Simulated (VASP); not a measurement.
A run of VASP 6.6.1 is set up as follows.

The input INCAR:

```
ALGO     = Normal         # electronic algorithm
EDIFF    = 1E-6           # SCF threshold, eV
ENCUT    = 520            # plane-wave cutoff, eV
GGA      = PE             # functional
ISIF     = 2              # what is computed and relaxed
ISMEAR   = 0              # smearing method
IVDW     = 12             # dispersion correction
LASPH    = True           # aspherical terms in the spheres
LCHARG   = False          # write CHGCAR
LREAL    = Auto         
LWAVE    = False          # write WAVECAR
NBANDS   = 49             # bands
NELM     = 80             # most SCF steps
PREC     = Accurate       # precision mode
SIGMA    = 0.1            # smearing width, eV
```

KPOINTS

```
k-points
0
Gamma
  4 3 1
```

POSCAR

```
Al18W
1.0
    5.7275650000      0.0000000000      0.0000000000
    4.2956740000      7.4403250000      0.0000000000
    0.0000000000      0.0000000000     17.6765370000
Al W
18 1
Direct
    0.1666665958      0.1111111410      0.0565721668
    0.6666666831      0.1111111410      0.0565721668
    0.1666667458      0.4444444295      0.0565721668
    0.6666666585      0.4444444295      0.0565721668
    0.1666666204      0.7777778524      0.0565721668
    0.6666665331      0.7777778524      0.0565721668
   -0.1763021910      0.2239195196      0.1917412330
    0.3203790380      0.2292721084      0.1844230575
   -0.1751690148      0.5532537893      0.1984154476
    0.3338819210      0.5539143787      0.1963932189
   -0.1476804213      0.8799080685      0.1839221676
    0.3326701985      0.8853364604      0.1843349747
   -0.0179464866      0.0011662125      0.3183021086
    0.5246523415     -0.0080109404      0.2979783880
   -0.0504158398      0.3310020732      0.3359282421
    0.4546585401      0.3205377453      0.3315444083
    0.0042432495      0.6590198681      0.3245322882
    0.4750428285      0.7045381754      0.3460186234
    0.2726395352      1.0379659491      0.4123890330
```

Potentials or basis: VASP PAW PBE potentials, release 64 (Al, W_sv).

Launch:

```sh
$ cat potpaw_PBE.64/Al/POTCAR potpaw_PBE.64/W_sv/POTCAR > POTCAR
$ mpirun -np 1 vasp_std > vasp.out
```

Problem. Estimate the largest force.

Solution. 0.250 eV/Å.

Problem. Estimate the dispersion energy per atom.

Solution. -0.240 eV.

Problem. What does it give for the band gap on the k mesh?

Solution. Zero (bands 34 and 35 overlap by 0.36 eV).

Forces on the atoms (eV/Å):
```
Al   0.029  0.015 -0.058
Al  -0.040  0.080 -0.004
Al   0.022  0.061  0.102
Al  -0.039  0.066  0.157
Al   0.105 -0.169 -0.151
Al  -0.080 -0.048 -0.044
Al   0.001 -0.001 -0.004
Al  -0.002  0.002 -0.005
Al   0.000  0.001 -0.003
Al   0.004  0.001 -0.006
Al  -0.006  0.000  0.001
Al   0.000 -0.004 -0.003
Al  -0.007  0.012  0.016
Al   0.012  0.002 -0.009
Al   0.003  0.001  0.001
Al  -0.007 -0.005  0.007
Al   0.003 -0.001  0.003
Al   0.001 -0.019 -0.004
W    0.000  0.005  0.004
```

Caveat: there is no dipole correction, which matters where the two faces differ; spin-orbit coupling is left out, which moves the levels of the heavy elements.

Timing: the PBE+D3(BJ) single point behind this (19 atoms in its input) took 6.9 min of wall time on one MPI rank of AMD EPYC 9R45 (Zen 5). The host was shared with other jobs, which can slow a run.
